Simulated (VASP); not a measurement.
Here is a VASP 6.6.1 calculation.

The input INCAR:

```
SYSTEM = CoO
PREC = Accurate ; ENCUT = 600
EDIFF = 1E-6 ; ISMEAR = 0
SIGMA = 0.05 ; LREAL = .FALSE.
LASPH = .TRUE. ; NELM = 200
ALGO = Normal ; ISIF = 2
LWAVE = .FALSE. ; LCHARG = .FALSE.
ISPIN = 2 ; MAGMOM = 2.85 0.33
LORBIT = 11 ; LMAXMIX = 4
LDAU = .TRUE. ; LDAUTYPE = 1
LDAUL = 2 -1 ; LDAUU = 4 0
LDAUJ = 0.7 0 ; LDAUPRINT = 1
GGA = PE ; NBANDS = 18
GGA_COMPAT = .FALSE.
```

File KPOINTS:

```
regular mesh
0
G
  7 7 7
  0 0 0
```

The input POSCAR:

```
CoO
1.0
    2.5705263100      0.0000000000      0.0000000000
    0.0000000000      2.5705263100      0.0000000000
    0.0000000000      0.0000000000      2.5705263100
Co O
1 1
Direct
    0.0000000000      0.0000000000      0.0000000000
    0.5000000000      0.5000000000      0.5000000000
```

Potentials or basis: VASP PAW PBE potentials, release 64 (Co, O).

Launch:

```sh
$ cat potpaw_PBE.64/Co/POTCAR potpaw_PBE.64/O/POTCAR > POTCAR
$ mpirun -np 1 vasp_std > vasp.out
```

Problem. Predict the site moments.

Solution. Co +2.69; O +0.27 μB.

Problem. Estimate the pressure.

Solution. 18.1 GPa.

Problem. Estimate the net moment.

Solution. 3.00 μB per cell.

Problem. What does it give for the band gap on the k mesh?

Solution. 1.83 eV (least direct gap 2.28 eV).

Eigenvalues of the final occupation matrices:
| site | spin | trace | eigenvalues |
| --- | --- | --- | --- |
| site 1 d | 1 | 4.92 | 0.96 0.96 1.00 1.00 1.00 |
| site 1 d | 2 | 2.26 | 0.12 0.12 0.12 0.96 0.96 |

Caveat: the cell stands under pressure; an odd mesh through Γ misses points on the zone boundary, where band edges can lie; a cell with one magnetic atom can't hold antiferromagnetic order, which such compounds often take.

Time and hardware: the PBE+U single point behind this (2 atoms in its input) needed 19 s on one MPI rank of Intel Xeon 8481C. The host was shared, so the time is rough.
